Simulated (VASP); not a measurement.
# Ni (Fm-3m) in VASP: single point with PBE

Aim: the single point of Ni with PBE.

Program: VASP 6.6.1. These are calculated values, not measurements. Logs are shortened: lines on timing, memory, paths and dates and some standing lists are left out, and cuts for length are marked.

**1. The cell of the first run**

It takes space group Fm-3m (No. 225, cubic). The conventional cell has a = 3.512 Å, b = 3.512 Å, c = 3.512 Å, α = 90.00°, β = 90.00°, γ = 90.00°. Within 3.3 Å of Ni (site symmetry m-3m) lie 12 Ni at 2.48 Å.

**2. Single point, PBE**

Input file INCAR:

```
SYSTEM = Ni
ALGO = Normal
EDIFF = 1E-6
ENCUT = 600
GGA = PE
GGA_COMPAT = .False.
ISIF = 2
ISMEAR = 0
LASPH = .True.
LCHARG = .False.
LREAL = .False.
LWAVE = .False.
NBANDS = 11
NELM = 120
PREC = Accurate
SIGMA = 0.1
```

Input file KPOINTS:

```
k-points
0
Gamma
  20 20 20
  0 0 0
```

Input file POSCAR:

```
Ni
1.0
    0.0000000000      1.7557714382      1.7557714382
    1.7557714382      0.0000000000      1.7557714382
    1.7557714382      1.7557714382      0.0000000000
Ni
1
Direct
    0.0000000000      0.0000000000      0.0000000000
```

Potentials or basis: VASP PAW PBE potentials, release 64 (Ni).

Launch:

```bash
$ cat potpaw_PBE.64/Ni/POTCAR > POTCAR
$ mpirun -np 1 vasp_std > vasp.out
```

OUTCAR:

```text
SYSTEM = Ni
   EDIFF = 1E-6
   ENCUT = 600
   GGA = PE
   ISIF = 2
   ISMEAR = 0
   LASPH = .True.
   LREAL = .False.
   NELM = 120
   PREC = Accurate

 ion  position               nearest neighbor table
   1  0.000  0.000  0.000-

  LATTYP: Found a face centered cubic cell.
 ALAT       =     3.5115428764

  Lattice vectors:

 A1 = (   0.0000000000,   1.7557714382,   1.7557714382)
 A2 = (   1.7557714382,   0.0000000000,   1.7557714382)
 A3 = (   1.7557714382,   1.7557714382,   0.0000000000)

Analysis of symmetry for initial positions (statically):
=====================================================================
 Subroutine PRICEL returns:
 Original cell was already a primitive cell.

 Routine SETGRP: Setting up the symmetry group for a
 face centered cubic supercell.

 Subroutine GETGRP returns: Found 48 space group operations
 (whereof 48 operations were pure point group operations)
 out of a pool of 48 trial point group operations.

The static configuration has the point symmetry O_h .

Analysis of symmetry for dynamics (positions and initial velocities):
=====================================================================
 Subroutine PRICEL returns:
 Original cell was already a primitive cell.

 Routine SETGRP: Setting up the symmetry group for a
 face centered cubic supercell.

 Subroutine GETGRP returns: Found 48 space group operations
 (whereof 48 operations were pure point group operations)
 out of a pool of 48 trial point group operations.

The dynamic configuration has the point symmetry O_h .

 Subroutine INISYM returns: Found 48 space group operations
 (whereof 48 operations are pure point group operations),
 and found     1 'primitive' translations

----------------------------------------------------------------------------------------

                                     Primitive cell

  volume of cell :      10.8252

  direct lattice vectors                    reciprocal lattice vectors
     0.000000000  1.755771438  1.755771438    -0.284775107  0.284775107  0.284775107
     1.755771438  0.000000000  1.755771438     0.284775107 -0.284775107  0.284775107
     1.755771438  1.755771438  0.000000000     0.284775107  0.284775107 -0.284775107

  length of vectors
     2.483035780  2.483035780  2.483035780     0.493244955  0.493244955  0.493244955

  position of ions in fractional coordinates (direct lattice)
     0.000000000  0.000000000  0.000000000

  ion indices of the primitive-cell ions
   primitive index   ion index
                 1           1

----------------------------------------------------------------------------------------

 KPOINTS: k-points

Automatic generation of k-mesh.
 Grid dimensions read from file:
 generate k-points for:   20   20   20

 Generating k-lattice:

  Cartesian coordinates                     Fractional coordinates (reciprocal lattice)
    -0.014238755  0.014238755  0.014238755     0.050000000  0.000000000  0.000000000
     0.014238755 -0.014238755  0.014238755     0.000000000  0.050000000  0.000000000
     0.014238755  0.014238755 -0.014238755     0.000000000  0.000000000  0.050000000

  Length of vectors
     0.024662248  0.024662248  0.024662248

  Shift w.r.t. Gamma in fractional coordinates (k-lattice)
     0.000000000  0.000000000  0.000000000

 Subroutine IBZKPT returns following result:
 ===========================================

 Found    256 irreducible k-points:

 Following reciprocal coordinates:
            Coordinates               Weight
  0.000000  0.000000  0.000000      1.000000
  0.050000  0.000000  0.000000      8.000000
  0.100000  0.000000  0.000000      8.000000
  0.150000  0.000000  0.000000      8.000000
  0.200000  0.000000  0.000000      8.000000
  0.250000  0.000000  0.000000      8.000000
[... 16 lines left out ...]
 -0.400000  0.050000  0.000000     24.000000
 -0.350000  0.050000  0.000000     24.000000
 [... further k-points ...]
   k-points           NKPTS =    256   k-points in BZ     NKDIM =    256   number of bands    NBANDS=     11
   number of dos      NEDOS =    301   number of ions     NIONS =      1
   total plane-waves  NPLWV =   8000
   dimension x,y,z NGX =    20 NGY =   20 NGZ =   20
   dimension x,y,z NGXF=    40 NGYF=   40 NGZF=   40
   ions per type =               1
   NGX,Y,Z   is equivalent  to a cutoff of  13.39, 13.39, 13.39 a.u.
   NGXF,Y,Z  is equivalent  to a cutoff of  26.78, 26.78, 26.78 a.u.
 SYSTEM =  Ni
   PREC   = accura    normal or accurate (medium, high low for compatibility)
   ISTART =      0    job   : 0-new  1-cont  2-samecut
   ICHARG =      2    charge: 1-file 2-atom 10-const
   ISPIN  =      1    spin polarized calculation?
   LNONCOLLINEAR =      F non collinear calculations
   LSORBIT =      F    spin-orbit coupling
   LASPH  =      T    aspherical Exc in radial PAW
   ENCUT  =  600.0 eV  44.10 Ry    6.64 a.u.   4.96  4.96  4.96*2*pi/ulx,y,z
   NELM   =    120;   NELMIN=  2; NELMDL= -5     # of ELM steps
   EDIFF  = 0.1E-05   stopping-criterion for ELM
   LREAL  =      F    real-space projection
   EDIFFG = 0.1E-04   stopping-criterion for IOM
   NSW    =      0    number of steps for IOM
   IBRION =     -1    ionic relax: 0-MD 1-quasi-New 2-CG
   NFREE  =      0    steps in history (QN), initial steepest desc. (CG)
   ISIF   =      2    stress and relaxation
   ISYM   =      2    0-nonsym 1-usesym 2-fastsym
   POTIM  = 0.5000    time-step for ionic-motion
   TEBEG  =    0.0;   TEEND  =   0.0 temperature during run
   PSTRESS=    0.0 pullay stress
   NELECT =      10.0000    total number of electrons
   NUPDOWN=      -1.0000    fix difference up-down
   EMIN   =  10.00;   EMAX   =-10.00  energy-range for DOS
   EFERMI =   0.00;   METHOD = LEGACY
   ISMEAR =     0;   SIGMA  =   0.10  broadening in eV -4-tet -1-fermi 0-gaus
   EFERMI_NEDOS =   21; number of points for ismear=-14 and -15
   IALGO  =     38    algorithm
   IMIX   =      4    mixing-type and parameters
     AMIX     =   0.40;   BMIX     =  1.00
     AMIX_MAG =   1.60;   BMIX_MAG =  1.00
  volume/ion in A,a.u.               =      10.83        73.05
  Fermi-wavevector in a.u.,A,eV,Ry     =   1.594398  3.012976 34.587456  2.542106
  Thomas-Fermi vector in A             =   2.692479
   LORBIT       =      0    0 simple, 1 ext, 2 COOP (PROOUT), +10 PAW based schemes
   GGA     = PE    functional components
   LHFCALC =     F    Hartree Fock is set to
   AEXX    =    0.0000 exact exchange contribution
   IVDW    =     0    specifies the selected vdW correction
   LEPSILON=     F    determine dielectric tensor
   LRPA    =     F    only Hartree local field effects (RPA)
 non-spin polarized calculation
 Gauss-broadening in eV      SIGMA  =   0.10
  energy-cutoff  :      600.00
  volume of cell :       10.83
 maximum number of plane-waves:       375
   NGX =  9   NGY =  9   NGZ =  9

 number of electron      10.0000008 magnetization

 Free energy of the ion-electron system (eV)
  ---------------------------------------------------
  ext. energy  EPLUGINS =         0.00000000
  ---------------------------------------------------
  free energy    TOTEN  =        -5.42323456 eV

  energy without entropy =       -5.40422406  energy(sigma->0) =       -5.41372931

 E-fermi :   9.2499     XC(G=0): -13.2836

 val. band max:        9.2462918142   @ k =  -0.4000   0.3500   0.1000
 cond. band min:       9.2529387206   @ k =  -0.4500   0.3000   0.0000
 fundamental gap:      0.0066469064
 Fermi energy:         9.2499477895

 k-point     1 :       0.0000    0.0000    0.0000
  band No.  band energies     occupation
      1       0.3848      2.00000
      2       7.3962      2.00000
      3       7.3962      2.00000
      4       7.3962      2.00000
      5       8.5017      2.00000
      6       8.5017      2.00000
      7      33.1321      0.00000
      8      37.1053      0.00000
      9      37.1053      0.00000
     10      37.1053      0.00000
     11      40.1241      0.00000

 k-point     2 :       0.0500    0.0000    0.0000
  band No.  band energies     occupation
      1       0.4832      2.00000
      2       7.3689      2.00000
      3       7.4189      2.00000
      4       7.4189      2.00000
      5       8.4917      2.00000
      6       8.4917      2.00000
      7      32.8581      0.00000
      8      35.7406      0.00000
      9      36.8705      0.00000
     10      36.8705      0.00000
     11      40.4705      0.00000

 k-point     3 :       0.1000    0.0000    0.0000
  band No.  band energies     occupation
      1       0.7752      2.00000
      2       7.2928      2.00000
      3       7.4798      2.00000
      4       7.4798      2.00000
      5       8.4689      2.00000
      6       8.4689      2.00000
      7      31.4671      0.00000
      8      34.4612      0.00000
      9      36.3748      0.00000
     10      36.3748      0.00000
     11      41.2418      0.00000

 k-point     4 :       0.1500    0.0000    0.0000
  band No.  band energies     occupation
      1       1.2500      2.00000
      2       7.1861      2.00000
      3       7.5552      2.00000
      4       7.5552      2.00000
      5       8.4562      2.00000
      6       8.4562      2.00000
      7      29.0809      0.00000
      8      34.0201      0.00000
      9      35.8516      0.00000
     10      35.8516      0.00000
     11      41.1722      0.00000
[... 239 lines left out ...]
 k-point    22 :      -0.4500    0.0500    0.0000
  band No.  band energies     occupation
      1       4.8512      2.00000
      2       7.3138      2.00000
      3       7.3903      2.00000
      4       8.4614      2.00000
      5       9.1963      1.55165
      6       9.8181      0.00000
      7      15.6616      0.00000
      8      31.0820      0.00000
      9      33.2721      0.00000
     10      33.9510      0.00000
     11      37.6408      0.00000

 k-point    23 :      -0.4000    0.0500    0.0000
  band No.  band energies     occupation
      1       4.7100      2.00000
      2       7.3566      2.00000
      3       7.4223      2.00000
      4       8.0268      2.00000
      5       9.0766      1.98579
      6       9.4981      0.00045
      7      16.9222      0.00000
      8      31.0818      0.00000
      9      33.3009      0.00000
     10      34.6772      0.00000
     11      37.4231      0.00000

 k-point    24 :      -0.3500    0.0500    0.0000
  band No.  band energies     occupation
      1       4.3614      2.00000
      2       7.4205      2.00000
      3       7.4600      2.00000
      4       7.4809      2.00000
      5       8.9038      2.00000
      6       9.2351      1.16625
      7      18.7555      0.00000
      8      31.1728      0.00000
      9      33.5693      0.00000
     10      35.5123      0.00000
     11      37.4442      0.00000

 [... further k-points ...]

------------------------ aborting loop because EDIFF is reached ----------------------------------------

  FORCE on cell =-STRESS in cart. coord.  units (eV):
  Direction    XX          YY          ZZ          XY          YZ          ZX
  --------------------------------------------------------------------------------------
  -------------------------------------------------------------------------------------
  Total       -0.0061411     -0.0061411     -0.0061411     -0.0000000     -0.0000000     -0.0000000
  in kB       -0.9089146     -0.9089146     -0.9089146     -0.0000000     -0.0000000     -0.0000000
  external PRESSURE =      -0.9089146 kB  Pullay stress =       0.0000000 kB

 VOLUME and BASIS-vectors are now :
 -----------------------------------------------------------------------------
  energy-cutoff  :      600.00
  volume of cell :       10.83
      direct lattice vectors                 reciprocal lattice vectors
     0.000000000  1.755771438  1.755771438    -0.284775107  0.284775107  0.284775107
     1.755771438  0.000000000  1.755771438     0.284775107 -0.284775107  0.284775107
     1.755771438  1.755771438  0.000000000     0.284775107  0.284775107 -0.284775107

 POSITION                                       TOTAL-FORCE (eV/Angst)
 -----------------------------------------------------------------------------------
      0.00000      0.00000      0.00000        -0.000000      0.000000      0.000000
 -----------------------------------------------------------------------------------
    total drift:                                0.000000      0.000000      0.000000

  FREE ENERGIE OF THE ION-ELECTRON SYSTEM (eV)
  ---------------------------------------------------
  free  energy   TOTEN  =        -5.4232345596 eV

  energy  without entropy=       -5.4042240566  energy(sigma->0) =       -5.41372931
```

Wall time 45 s (1 thread of Intel Xeon 8481C, shared host); peak memory 0.15 GiB.

Results:

- Free energy: -5.4232 eV
- Pressure: -0.1 GPa
- Band gap on the k mesh: zero (bands 5 and 6 overlap by 0.97 eV)

Levels at points of the mesh, in eV from the Fermi level:
| k point | band 3 | band 4 | band 5 | band 6 | band 7 | band 8 |
| --- | --- | --- | --- | --- | --- | --- |
| (0.00, 0.00, 0.00) | -1.85 | -1.85 | -0.75 | -0.75 | 23.88 | 27.86 |
| (0.50, 0.00, 0.00) | -1.90 | -0.14 | -0.01 | -0.01 | 6.11 | 22.38 |
| (0.50, 0.50, 0.00) | -0.02 | 0.18 | 0.18 | 2.63 | 9.59 | 15.07 |

Caveat: the run has no spin polarisation. Spin polarisation is off, so any magnetic state and its effect on volume and gap are missing.
